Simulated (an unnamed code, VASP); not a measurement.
**One calculation of Si, two programs**

```xyz
2
Lattice="0.0000 2.7167 2.7167 2.7167 0.0000 2.7167 2.7167 2.7167 0.0000" Properties=species:S:1:pos:R:3 pbc="T T T"
Si    0.0000    0.0000    0.0000
Si    1.3584    1.3584    1.3584
```

Alike in both runs: functional PBEsol; k mesh 10 × 10 × 10; occupations gaussian, width 0.02 eV; no spin polarisation.

The unnamed code relaxed the structure, and its values are those at the end. VASP's run is a single point on that final structure, the one shown.

|  | VASP | unnamed code |
| --- | --- | --- |
| version | VASP 6.6.1 | unnamed code |
| potentials or method | VASP PAW PBE potentials, release 64 (Si), cutoff 500 eV | scalar-relativistic, plane waves, PAW |
| valence electrons in the cell | 8 | 8 |

```csv
,VASP,unnamed code,unnamed code less VASP
gap on the k mesh at the Fermi level (eV),0.47,0.48,+0.006
least direct gap on the mesh (eV),2.52,2.52,+0.002
pressure (GPa),0.1,0.0,-0.12
```

VASP's potentials were made for PBE, not for PBEsol, and the unnamed code warns of the same on its side. The functional is the same, so the differences come from potentials, cutoffs and numerics.

How long it took:

- unnamed code: 0.78 s of wall time on 4 threads of an Intel Xeon 6975P-C (Granite Rapids), started by `dft run input.yaml --threads 4 --pin off --max-ram 10240MiB --backend cpu --events-out ev --progress --plain --runs-dir out`.

Each time is that of a single run on a shared host, so it is rough. The unnamed code's time covers its whole relaxation, of 4 steps. The unnamed code was a development build.
